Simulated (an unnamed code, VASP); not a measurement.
## One calculation of SnO2, two programs

File INCAR:

```
SYSTEM = SnO2
  PREC = Accurate
  ENCUT = 520
  EDIFF = 1E-7
  ISMEAR = 0
  SIGMA = 0.05
  LREAL = .False.
  LASPH = .True.
  NELM = 100
  ALGO = Normal
  ISIF = 2
  LWAVE = .False.
  LCHARG = .False.
  GGA = PS
  NBANDS = 35
```

File KPOINTS:

```
Automatic mesh
0
Gamma
  10 10 10
  0 0 0
```

File POSCAR:

```
SnO2
1.0
   -2.0054999738      2.0054999738      5.1227446880
    2.0054999738     -2.0054999738      5.1227446880
    2.0054999738      2.0054999738     -5.1227446880
Sn O
2 4
Direct
    0.7500000000      0.2500000000      0.5000000000
    0.0000000000      0.0000000000      0.0000000000
    0.6807840149      0.8253863603     -0.1446023454
    0.9529187786      0.4529187786      0.5000000000
    0.2029187786      0.2029187786      0.0000000000
    0.5470812214      0.0470812214      0.5000000000
```

Input for the unnamed code:

```yaml
crystal:
  lattice:
    - [-2.0054999738, 2.0054999738, 5.122744688]
    - [2.0054999738, -2.0054999738, 5.122744688]
    - [2.0054999738, 2.0054999738, -5.122744688]
  atoms:
    - { symbol: Sn, position: [0.75, 0.25, 0.5] }
    - { symbol: Sn, position: [0.0, 0.0, 0.0] }
    - { symbol: O, position: [0.6807840149, 0.8253863603, -0.1446023454] }
    - { symbol: O, position: [0.9529187786, 0.4529187786, 0.5] }
    - { symbol: O, position: [0.2029187786, 0.2029187786, 0.0] }
    - { symbol: O, position: [0.5470812214, 0.0470812214, 0.5] }
basis:
  ecutwfc: 420
kpoints:
  mp_grid: { grid: [10, 10, 10] }
hamiltonian:
  xc: pbesol
  pseudopotentials: { kind: paw, paw: { folder: soft_1 } }
scf:
  occupations: { method: gaussian, width: 0.05 }
output:
  forces: true
  stress: true
  eigenvalues: true
```

Alike in both runs: task single point; functional PBEsol; k mesh 10 × 10 × 10; occupations gaussian, width 0.05 eV; no spin polarisation.

```csv
,VASP,unnamed code
version,VASP 6.6.1,unnamed code
potentials or method,"VASP PAW PBE potentials, release 64 (Sn_d, O)","scalar-relativistic, plane waves, PAW"
plane-wave cutoff (eV),520,420
valence electrons in the cell,52,52
```

|  | VASP | unnamed code | unnamed code less VASP |
| --- | --- | --- | --- |
| gap on the k mesh at the Fermi level (eV) | 1.28 | 1.29 | +0.012 |
| least direct gap on the mesh (eV) | 1.69 | 1.70 | +0.012 |
| pressure (GPa) | 4.4 | 3.8 | -0.69 |
| traceless stress, the component that is largest in VASP (GPa) | 7.30 | 6.95 | -0.347 |
| rms of the force components (eV/Å) | 1.475 | 1.453 | -0.0222 |

VASP's potentials were made for PBE, not for PBEsol, and the unnamed code warns of the same on its side. Atom by atom the forces differ by 0.029 eV/Å (rms over components). The functional is the same, so the differences come from potentials, cutoffs and numerics.

Time and hardware:

|  | unnamed code | VASP |
| --- | --- | --- |
| wall time | 74 s | not given |
| run on | 2 threads | 1 core |
| processor | Arm Neoverse N1 | Intel Xeon Platinum 8559C (Emerald Rapids) |
| launch command | `dft run input.yaml --threads 2 --pin off --max-ram 4096MiB --backend cpu --events-out ev --progress --plain --runs-dir out` | `mpirun -np 1 vasp_std > vasp.out` |

Each time is that of a single run on a shared host, so it is rough. A run may also have computed things that aren't shown. The unnamed code was a development build.
